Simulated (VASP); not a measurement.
# Te2Mo in VASP: further runs

Te2Mo is run at these levels: PBE, LDA; tasks: single point.

All numbers are computed with VASP 6.6.1; they aren't measurements. Logs are shortened: lines on timing, memory, paths and dates and some standing lists are left out, and cuts for length are marked.

**1. The cell of the first run**

The cell holds a slab with vacuum, 3 atoms: a = 3.561 Å, b = 3.561 Å, c = 31.534 Å, α = 90.00°, β = 90.00°, γ = 120.00°.

**2. Single point, PBE**

File INCAR:

```
ALGO     = Normal         # electronic algorithm
DIPOL    = 0.5 0.5 0.285
EDIFF    = 1E-7           # SCF threshold, eV
ENCUT    = 520            # plane-wave cutoff, eV
GGA      = PE             # functional
IDIPOL   = 3            
ISIF     = 2              # what is computed and relaxed
ISMEAR   = -1             # smearing method
LASPH    = True           # aspherical terms in the spheres
LCHARG   = False          # write CHGCAR
LDIPOL   = True         
LREAL    = False          # projectors in reciprocal space
LWAVE    = False          # write WAVECAR
NBANDS   = 20             # bands
NELM     = 60             # most SCF steps
PREC     = Accurate       # precision mode
SIGMA    = 0.02           # smearing width, eV
```

File KPOINTS:

```
k-points
0
Gamma
  12 12 1
```

File POSCAR:

```
Te2Mo
1.0
    3.5613611594      0.0000000000      0.0000000000
   -1.7806805797      3.0842292361      0.0000000000
    0.0000000000      0.0000000000     31.5341825584
Mo Te
1 2
Direct
    0.3333333333      0.6666666667      0.2854045759
    0.6666666667      0.3333333333      0.3421377291
    0.6666666667      0.3333333333      0.2286714228
```

Potentials or basis: VASP PAW PBE potentials, release 64 (Mo_sv, Te).

The run is started by

```
> cat potpaw_PBE.64/Mo_sv/POTCAR potpaw_PBE.64/Te/POTCAR > POTCAR
> mpirun -np 1 vasp_std > vasp.out
```

OUTCAR:

```text
EDIFF = 1E-7
   ENCUT = 520
   GGA = PE
   ISIF = 2
   ISMEAR = -1
   LASPH = True
   LREAL = False
   NELM = 60
   PREC = Accurate

 ion  position               nearest neighbor table
   1  0.333  0.667  0.285-   3 2.73   3 2.73   3 2.73   2 2.73   2 2.73   2 2.73
   2  0.667  0.333  0.342-   1 2.73   1 2.73   1 2.73   3 3.58
   3  0.667  0.333  0.229-   1 2.73   1 2.73   1 2.73   2 3.58

  LATTYP: Found a hexagonal cell.
 ALAT       =     3.5613611594
 C/A-ratio  =     8.8545309355

  Lattice vectors:

 A1 = (   3.5613611594,   0.0000000000,   0.0000000000)
 A2 = (  -1.7806805797,   3.0842292361,   0.0000000000)
 A3 = (   0.0000000000,   0.0000000000,  31.5341825584)

Analysis of symmetry for initial positions (statically):
=====================================================================
 Subroutine PRICEL returns:
 Original cell was already a primitive cell.

 Routine SETGRP: Setting up the symmetry group for a
 hexagonal supercell.

 Subroutine GETGRP returns: Found 12 space group operations
 (whereof  6 operations were pure point group operations)
 out of a pool of 24 trial point group operations.

The static configuration has the point symmetry C_3v.
 The point group associated with its full space group is D_3h.

Analysis of symmetry for dynamics (positions and initial velocities):
=====================================================================
 Subroutine PRICEL returns:
 Original cell was already a primitive cell.

 Routine SETGRP: Setting up the symmetry group for a
 hexagonal supercell.

 Subroutine GETGRP returns: Found 12 space group operations
 (whereof  6 operations were pure point group operations)
 out of a pool of 24 trial point group operations.

The dynamic configuration has the point symmetry C_3v.
 The point group associated with its full space group is D_3h.

 Subroutine INISYM returns: Found 12 space group operations
 (whereof  6 operations are pure point group operations),
 and found     1 'primitive' translations

----------------------------------------------------------------------------------------

                                     Primitive cell

  volume of cell :     346.3732

  direct lattice vectors                    reciprocal lattice vectors
     3.561361159  0.000000000  0.000000000     0.280791516  0.162115058  0.000000000
    -1.780680580  3.084229236  0.000000000     0.000000000  0.324230115  0.000000000
     0.000000000  0.000000000 31.534182558     0.000000000  0.000000000  0.031711620

  length of vectors
     3.561361159  3.561361159 31.534182558     0.324230115  0.324230115  0.031711620

  position of ions in fractional coordinates (direct lattice)
     0.333333333  0.666666667  0.285404576
     0.666666667  0.333333333  0.342137729
     0.666666667  0.333333333  0.228671423

  ion indices of the primitive-cell ions
   primitive index   ion index
                 1           1
                 2           2
                 3           3

----------------------------------------------------------------------------------------

 KPOINTS: k-points

Automatic generation of k-mesh.
 Grid dimensions read from file:
 generate k-points for:   12   12    1

 Generating k-lattice:

  Cartesian coordinates                     Fractional coordinates (reciprocal lattice)
     0.023399293  0.013509588  0.000000000     0.083333333  0.000000000  0.000000000
     0.000000000  0.027019176  0.000000000     0.000000000  0.083333333  0.000000000
     0.000000000  0.000000000  0.031711620     0.000000000  0.000000000  1.000000000

  Length of vectors
     0.027019176  0.027019176  0.031711620

  Shift w.r.t. Gamma in fractional coordinates (k-lattice)
     0.000000000  0.000000000  0.000000000

 Subroutine IBZKPT returns following result:
 ===========================================

 Found     19 irreducible k-points:

 Following reciprocal coordinates:
            Coordinates               Weight
  0.000000  0.000000  0.000000      1.000000
  0.083333  0.000000  0.000000      6.000000
  0.166667  0.000000  0.000000      6.000000
  0.250000 -0.000000  0.000000      6.000000
  0.333333  0.000000  0.000000      6.000000
  0.416667 -0.000000  0.000000      6.000000
[... 11 lines left out ...]
  0.333333  0.250000  0.000000     12.000000
  0.333333  0.333333  0.000000      2.000000
   k-points           NKPTS =     19   k-points in BZ     NKDIM =     19   number of bands    NBANDS=     20
   number of dos      NEDOS =    301   number of ions     NIONS =      3
   total plane-waves  NPLWV = 188160
   dimension x,y,z NGX =    28 NGY =   28 NGZ =  240
   dimension x,y,z NGXF=    56 NGYF=   56 NGZF=  480
   ions per type =               1   2
   NGX,Y,Z   is equivalent  to a cutoff of  13.07, 13.07, 12.65 a.u.
   NGXF,Y,Z  is equivalent  to a cutoff of  26.14, 26.14, 25.31 a.u.
 SYSTEM =  unknown system
   PREC   = accura    normal or accurate (medium, high low for compatibility)
   ISTART =      0    job   : 0-new  1-cont  2-samecut
   ICHARG =      2    charge: 1-file 2-atom 10-const
   ISPIN  =      1    spin polarized calculation?
   LNONCOLLINEAR =      F non collinear calculations
   LSORBIT =      F    spin-orbit coupling
   LASPH  =      T    aspherical Exc in radial PAW
   ENCUT  =  520.0 eV  38.22 Ry    6.18 a.u.   6.62  6.62 58.63*2*pi/ulx,y,z
   NELM   =     60;   NELMIN=  2; NELMDL= -5     # of ELM steps
   EDIFF  = 0.1E-06   stopping-criterion for ELM
   LREAL  =      F    real-space projection
   EDIFFG = 0.1E-05   stopping-criterion for IOM
   NSW    =      0    number of steps for IOM
   IBRION =     -1    ionic relax: 0-MD 1-quasi-New 2-CG
   NFREE  =      0    steps in history (QN), initial steepest desc. (CG)
   ISIF   =      2    stress and relaxation
   ISYM   =      2    0-nonsym 1-usesym 2-fastsym
   POTIM  = 0.5000    time-step for ionic-motion
   TEBEG  =    0.0;   TEEND  =   0.0 temperature during run
   PSTRESS=    0.0 pullay stress
   NELECT =      26.0000    total number of electrons
   NUPDOWN=      -1.0000    fix difference up-down
   EMIN   =  10.00;   EMAX   =-10.00  energy-range for DOS
   EFERMI =   0.00;   METHOD = LEGACY
   ISMEAR =    -1;   SIGMA  =   0.02  broadening in eV -4-tet -1-fermi 0-gaus
   EFERMI_NEDOS =   21; number of points for ismear=-14 and -15
   IALGO  =     38    algorithm
   IMIX   =      4    mixing-type and parameters
     AMIX     =   0.40;   BMIX     =  1.00
     AMIX_MAG =   1.60;   BMIX_MAG =  1.00
  volume/ion in A,a.u.               =     115.46       779.15
  Fermi-wavevector in a.u.,A,eV,Ry     =   0.690586  1.305019  6.488744  0.476909
  Thomas-Fermi vector in A             =   1.771996
   LORBIT       =      0    0 simple, 1 ext, 2 COOP (PROOUT), +10 PAW based schemes
   GGA     = PE    functional components
[... 5 lines left out ...]
 non-spin polarized calculation
  energy-cutoff  :      520.00
  volume of cell :      346.37
 maximum number of plane-waves:      9441
 NGX is ok and might be reduce to    28
   NGX = 13   NGY = 13   NGZ =117

 dipolmoment           0.000000      0.000000     -0.000012 electrons x Angstroem

 number of electron      26.0000001 magnetization

 dipolmoment           0.000000      0.000000      0.000000 electrons x Angstroem

 Free energy of the ion-electron system (eV)
  ---------------------------------------------------
  ext. energy  EPLUGINS =         0.00000000
  ---------------------------------------------------
  free energy    TOTEN  =       -18.02008250 eV

  energy without entropy =      -18.02008250  energy(sigma->0) =      -18.02008250

 E-fermi :  -1.5743     XC(G=0):  -2.6425

 val. band max:       -2.1346208787   @ k =   0.3333   0.3333   0.0000
 cond. band min:      -1.0893655744   @ k =   0.3333   0.3333   0.0000
 fundamental gap:      1.0452553043
 Fermi energy:        -1.5742762866

 k-point     1 :       0.0000    0.0000    0.0000
  band No.  band energies     occupation
      1     -62.8008      2.00000
      2     -36.9447      2.00000
      3     -36.8523      2.00000
      4     -36.8523      2.00000
      5     -14.6669      2.00000
      6     -13.6820      2.00000
[... 12 lines left out ...]
     19       2.3852      0.00000
     20       2.8565      0.00000

 k-point     2 :       0.0833    0.0000    0.0000
  band No.  band energies     occupation
      1     -62.8002      2.00000
      2     -36.9430      2.00000
      3     -36.8601      2.00000
      4     -36.8541      2.00000
      5     -14.5738      2.00000
      6     -13.6184      2.00000
[... 12 lines left out ...]
     19       2.5004      0.00000
     20       2.9707      0.00000

 k-point     3 :       0.1667    0.0000    0.0000
  band No.  band energies     occupation
      1     -62.7987      2.00000
      2     -36.9383      2.00000
      3     -36.8811      2.00000
      4     -36.8590      2.00000
      5     -14.3038      2.00000
      6     -13.4344      2.00000
[... 12 lines left out ...]
     19       2.8321      0.00000
     20       3.2989      0.00000

 k-point     4 :       0.2500   -0.0000    0.0000
  band No.  band energies     occupation
      1     -62.7966      2.00000
      2     -36.9319      2.00000
      3     -36.9096      2.00000
      4     -36.8657      2.00000
      5     -13.8881      2.00000
      6     -13.1533      2.00000
[... 12 lines left out ...]
     19       3.3534      0.00000
     20       3.8376      0.00000

 k-point     5 :       0.3333    0.0000    0.0000
  band No.  band energies     occupation
      1     -62.7946      2.00000
      2     -36.9380      2.00000
      3     -36.9256      2.00000
      4     -36.8724      2.00000
      5     -13.3931      2.00000
      6     -12.8253      2.00000
[... 12 lines left out ...]
     19       3.7319      0.00000
     20       3.9060      0.00000

 k-point     6 :       0.4167   -0.0000    0.0000
  band No.  band energies     occupation
      1     -62.7931      2.00000
      2     -36.9587      2.00000
      3     -36.9209      2.00000
      4     -36.8772      2.00000
      5     -12.9490      2.00000
      6     -12.5417      2.00000
[... 12 lines left out ...]
     19       3.8659      0.00000
     20       4.1607      0.00000

 k-point     7 :       0.5000   -0.0000    0.0000
  band No.  band energies     occupation
      1     -62.7925      2.00000
      2     -36.9663      2.00000
      3     -36.9192      2.00000
      4     -36.8790      2.00000
      5     -12.7592      2.00000
      6     -12.4252      2.00000
[... 12 lines left out ...]
     19       3.8407      0.00000
     20       4.4450      0.00000
[... 162 lines left out ...]
 k-point    15 :       0.3333    0.1667    0.0000
  band No.  band energies     occupation
      1     -62.7925      2.00000
      2     -36.9521      2.00000
      3     -36.9192      2.00000
      4     -36.8934      2.00000
      5     -12.8008      2.00000
      6     -12.4349      2.00000
[... 12 lines left out ...]
     19       4.6771      0.00000
     20       4.6975      0.00000

 k-point    16 :       0.4167    0.1667    0.0000
  band No.  band energies     occupation
      1     -62.7920      2.00000
      2     -36.9571      2.00000
      3     -36.9177      2.00000
      4     -36.8965      2.00000
      5     -12.6337      2.00000
      6     -12.3296      2.00000
[... 12 lines left out ...]
     19       4.7808      0.00000
     20       4.8954      0.00000

 k-point    17 :       0.2500    0.2500    0.0000
  band No.  band energies     occupation
      1     -62.7925      2.00000
      2     -36.9454      2.00000
      3     -36.9192      2.00000
      4     -36.9001      2.00000
      5     -12.8142      2.00000
      6     -12.4382      2.00000
[... 12 lines left out ...]
     19       4.2284      0.00000
     20       4.7501      0.00000

 k-point    18 :       0.3333    0.2500    0.0000
  band No.  band energies     occupation
      1     -62.7918      2.00000
      2     -36.9471      2.00000
      3     -36.9169      2.00000
      4     -36.9113      2.00000
      5     -12.5611      2.00000
      6     -12.2725      2.00000
[... 12 lines left out ...]
     19       3.8213      0.00000
     20       5.0047      0.00000

 k-point    19 :       0.3333    0.3333    0.0000
  band No.  band energies     occupation
      1     -62.7915      2.00000
      2     -36.9394      2.00000
      3     -36.9237      2.00000
      4     -36.9160      2.00000
      5     -12.4703      2.00000
      6     -12.2097      2.00000
[... 12 lines left out ...]
     19       3.0702      0.00000
     20       5.2365      0.00000

------------------------ aborting loop because EDIFF is reached ----------------------------------------

 vacuum level on the upper side and lower side of the slab       (xc-potential included)        -0.010        -0.010

  FORCE on cell =-STRESS in cart. coord.  units (eV):
  Direction    XX          YY          ZZ          XY          YZ          ZX
  --------------------------------------------------------------------------------------
  -------------------------------------------------------------------------------------
  Total        0.1641132      0.1641132      0.8431289      0.0000000      0.0000000      0.0000000
  in kB        0.7591189      0.7591189      3.8999612      0.0000000      0.0000000      0.0000000
  external PRESSURE =       1.8060663 kB  Pullay stress =       0.0000000 kB

 VOLUME and BASIS-vectors are now :
 -----------------------------------------------------------------------------
  energy-cutoff  :      520.00
  volume of cell :      346.37
      direct lattice vectors                 reciprocal lattice vectors
     3.561361159  0.000000000  0.000000000     0.280791516  0.162115058  0.000000000
    -1.780680580  3.084229236  0.000000000     0.000000000  0.324230115  0.000000000
     0.000000000  0.000000000 31.534182558     0.000000000  0.000000000  0.031711620

 POSITION                                       TOTAL-FORCE (eV/Angst)
 -----------------------------------------------------------------------------------
     -0.00000      2.05615      9.00000         0.000000     -0.000000      0.000000
      1.78068      1.02808     10.78903        -0.000000      0.000000      0.238727
      1.78068      1.02808      7.21097        -0.000000      0.000000     -0.238727
 -----------------------------------------------------------------------------------
    total drift:                                0.000000     -0.000000      0.000006

  FREE ENERGIE OF THE ION-ELECTRON SYSTEM (eV)
  ---------------------------------------------------
  free  energy   TOTEN  =       -18.0200825017 eV

  energy  without entropy=      -18.0200825017  energy(sigma->0) =      -18.02008250

 vacuum level on the upper side and lower side of the slab         2.777         2.777
```

It took 2.6 min on 1 thread of Intel Xeon 6975P-C (Granite Rapids), shared host; peak memory 0.53 GiB.

Results:

| Item | Value |
| --- | --- |
| Free energy | -18.0201 eV |
| Largest force | 0.239 eV/Å |
| Band gap on the k mesh | 1.05 eV, direct |

Forces on the atoms (eV/Å):
```
Mo   0.000  0.000  0.000
Te   0.000  0.000  0.239
Te   0.000  0.000 -0.239
```

Levels at points of the mesh, in eV from the valence-band top:
| k point | band 9 | band 10 | band 11 | band 12 | band 13 | band 14 | band 15 | band 16 | band 17 | band 18 |
| --- | --- | --- | --- | --- | --- | --- | --- | --- | --- | --- |
| (0.00, 0.00, 0.00) | -1.70 | -1.61 | -0.91 | -0.91 | -0.38 | 3.06 | 3.06 | 3.36 | 3.36 | 4.25 |
| (0.50, 0.00, 0.00) | -3.30 | -2.30 | -1.54 | -0.71 | -0.35 | 1.38 | 1.73 | 3.32 | 3.71 | 3.98 |

Caveat: spin-orbit coupling is left out, which moves the levels of the heavy elements.

**3. Single point, LDA**

File INCAR:

```
PREC     = Accurate       # precision mode
ENCUT    = 520            # plane-wave cutoff, eV
EDIFF    = 1E-6           # SCF threshold, eV
ISMEAR   = 0              # smearing method
SIGMA    = 0.01           # smearing width, eV
LREAL    = False          # projectors in reciprocal space
LASPH    = True           # aspherical terms in the spheres
NELM     = 80             # most SCF steps
ALGO     = Normal         # electronic algorithm
ISIF     = 2              # what is computed and relaxed
LWAVE    = False          # write WAVECAR
LCHARG   = True           # write CHGCAR
LDIPOL   = True         
IDIPOL   = 3            
DIPOL    = 0.5 0.5 0.285
LELF     = True           # ELF
LVHAR    = True         
LVACPOTAV= True         
NBANDS   = 20             # bands
```

File KPOINTS:

```
regular mesh
0
Gamma
  12 12 1
```

POSCAR is that of step 2.

Potentials or basis: VASP PAW LDA potentials, release 64 (Mo_sv, Te).

The run is started by

```
> cat potpaw_LDA.64/Mo_sv/POTCAR potpaw_LDA.64/Te/POTCAR > POTCAR
> mpirun -np 1 vasp_std > vasp.out
```

Run time: 1.9 min. Hardware: 1 thread of Intel Xeon 6975P-C (Granite Rapids), shared host; peak memory 0.41 GiB.

It converged, with:

| Item | Value |
| --- | --- |
| Free energy | -20.4112 eV |
| Largest force | 0.363 eV/Å |
| Band gap on the k mesh | 1.04 eV, direct |

Forces in eV/Å, atoms in the order of the input:
```
Mo   0.000  0.000  0.000
Te   0.000  0.000 -0.363
Te   0.000  0.000  0.363
```

Levels at points of the mesh, in eV from the valence-band top:
```tsv
k point	band 9	band 10	band 11	band 12	band 13	band 14	band 15	band 16	band 17	band 18
(0.00, 0.00, 0.00)	-1.69	-1.59	-0.90	-0.90	-0.36	3.06	3.06	3.36	3.36	4.42
(0.50, 0.00, 0.00)	-3.26	-2.29	-1.51	-0.68	-0.33	1.39	1.73	3.31	3.72	3.95
```

Caveat: spin-orbit coupling is left out, which moves the levels of the heavy elements.
